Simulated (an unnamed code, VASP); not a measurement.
In: VASP beside the unnamed code

```
In
1.0
     0.00000    3.31840    3.31840
     3.31840    0.00000    3.31840
     3.31840    3.31840    0.00000
In
2
Direct
  0.12500 0.12500 0.12500
  0.87500 0.87500 0.87500
```

Alike in both runs: task single point; functional PBE; k mesh 13 × 13 × 13; occupations fermi-dirac, width 0.1 eV; no spin polarisation.

|  | VASP | unnamed code |
| --- | --- | --- |
| version | VASP 6.6.1 | unnamed code |
| potentials or method | VASP PAW PBE potentials, release 64 (In_d) | plane waves (420 eV) with PAW, scalar-relativistic |
| plane-wave cutoff (eV) | 520 | 420 |
| valence electrons in the cell | 26 | 26 |

|  | VASP | unnamed code | unnamed code less VASP |
| --- | --- | --- | --- |
| pressure (GPa) | 1.1 | 1.1 | +0.02 |

With one functional, cell and mesh, what is left measures potentials, basis and numerics.
